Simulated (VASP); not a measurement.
Wanted: the native input for a VASP 6.6.1 run.

```yaml
Task: single point
Functional: PBEsol
Potentials_or_basis: VASP PAW PBE potentials, release 64 (Ir)
Cutoff: 500 eV
k_mesh: 18 × 18 × 18
Occupations: fermi-dirac, width 0.05 eV
Spin: no spin polarisation
Dipole_correction: no
Further_INCAR_settings: ALGO = Normal; EDIFF = 1e-06; NBANDS = 10
```

The structure of Ir lies in POSCAR:

```
Ir
1.0
    0.0000000000      1.9197000000      1.9197000000
    1.9197000000      0.0000000000      1.9197000000
    1.9197000000      1.9197000000      0.0000000000
Ir
1
Direct
    0.0000000000      0.0000000000      0.0000000000
```

The input as run:

INCAR

```
PREC = Accurate
ENCUT = 500
EDIFF = 1E-6
ISMEAR = -1
SIGMA = 0.05
LREAL = False
LASPH = True
NELM = 120
ALGO = Normal
ISIF = 2
LWAVE = False
LCHARG = False
GGA = PS
NBANDS = 10
GGA_COMPAT = False
```

KPOINTS

```
Automatic mesh
0
Gamma
  18 18 18
```

Potentials or basis: VASP PAW PBE potentials, release 64 (Ir).

The run is started by

```console
$ cat potpaw_PBE.64/Ir/POTCAR > POTCAR
$ mpirun -np 1 vasp_std > vasp.out
```

It gave:

```json
{
 "Pressure": "-1.8 GPa",
 "Band gap on the k mesh": "zero (an odd number of electrons rules out a gap without spin polarisation)"
}
```

Caveat: the PAW data sets were made with another functional, which shifts forces and pressure a little; spin-orbit coupling is left out, which moves the levels of the heavy elements.

Wall time 18 s on 1 thread of Intel Xeon 8481C, on a shared host, peak memory 0.15 GiB.
